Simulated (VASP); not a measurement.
Set up this calculation in VASP 6.6.1, as the native input.

```yaml
Task: single point
Functional: r2SCAN
Potentials_or_basis: VASP PAW PBE potentials, release 64 (B, N)
Cutoff: 660 eV
k_mesh: 10 × 10 × 4
Occupations: gaussian, width 0.01 eV
Spin: no spin polarisation
Dipole_correction: no
Further_INCAR_settings: ALGO = Normal; EDIFF = 1e-06; NBANDS = 16
```

Crystal: BN.

```xyz
4
Lattice="2.4509 0.0000 0.0000 -1.2255 2.1226 0.0000 0.0000 0.0000 6.8894" Properties=species:S:1:pos:R:3 pbc="T T T"
B     0.0000    1.4150    1.7224
B     1.2255    0.7075    5.1671
N     0.0000    1.4150    5.1671
N     1.2255    0.7075    1.7224
```

This cell differs from its parent crystal: in-plane strain -0.02, then relaxed in part.

The input as run:

POSCAR

```
BN
1.0
    2.4509213715      0.0000000000      0.0000000000
   -1.2254606857      2.1225601704      0.0000000000
    0.0000000000      0.0000000000      6.8894316913
B N
2 2
Direct
    0.3333333333      0.6666666667      0.2500000000
    0.6666666667      0.3333333333      0.7500000000
    0.3333333333      0.6666666667      0.7500000000
    0.6666666667      0.3333333333      0.2500000000
```

INCAR.step1

```
SYSTEM = BN
PREC     = Accurate       ! precision mode
ENCUT    = 660            ! plane-wave cutoff, eV
ISMEAR   = 0              ! smearing method
SIGMA    = 0.01           ! smearing width, eV
LREAL    = .FALSE.        ! projectors in reciprocal space
LASPH    = .TRUE.         ! aspherical terms in the spheres
NELM     = 120            ! most SCF steps
NBANDS   = 16             ! bands
GGA      = PE             ! functional
ALGO     = Normal         ! electronic algorithm
EDIFF    = 1E-5           ! SCF threshold, eV
LWAVE    = .TRUE.         ! write WAVECAR
LCHARG   = .FALSE.        ! write CHGCAR
GGA_COMPAT= .FALSE.
```

INCAR.step2

```
SYSTEM = BN
PREC     = Accurate       ! precision mode
ENCUT    = 660            ! plane-wave cutoff, eV
EDIFF    = 1E-6           ! SCF threshold, eV
ISMEAR   = 0              ! smearing method
SIGMA    = 0.01           ! smearing width, eV
LREAL    = .FALSE.        ! projectors in reciprocal space
LASPH    = .TRUE.         ! aspherical terms in the spheres
NELM     = 120            ! most SCF steps
ALGO     = Normal         ! electronic algorithm
ISIF     = 2              ! what is computed and relaxed
LWAVE    = .FALSE.        ! write WAVECAR
LCHARG   = .FALSE.        ! write CHGCAR
METAGGA  = R2SCAN         ! meta-GGA
LMIXTAU  = .TRUE.       
NBANDS   = 16             ! bands
ISTART   = 1            
GGA_COMPAT= .FALSE.
```

KPOINTS

```
regular mesh
0
G
  10 10 4
  0 0 0
```

Potentials or basis: VASP PAW PBE potentials, release 64 (B, N).

The run is started by

```sh
$ cat potpaw_PBE.64/B/POTCAR potpaw_PBE.64/N/POTCAR > POTCAR
$ cp INCAR.step1 INCAR
$ mpirun -np 1 vasp_std > vasp.out
$ cp INCAR.step2 INCAR
$ mpirun -np 1 vasp_std > vasp.out
```

It gave:

- Pressure: 16.2 GPa
- Band gap on the k mesh: 5.03 eV (least direct gap 5.59 eV)

Caveat: the cell differs from its parent crystal (in-plane strain -0.02, then relaxed in part); the stress differs along the axes, from -0 to 24 GPa; the PAW data sets were made with another functional, which shifts forces and pressure a little.

It took 2 min on 1 thread of Intel Xeon 8481C, with other jobs on the host, peak memory 0.19 GiB.
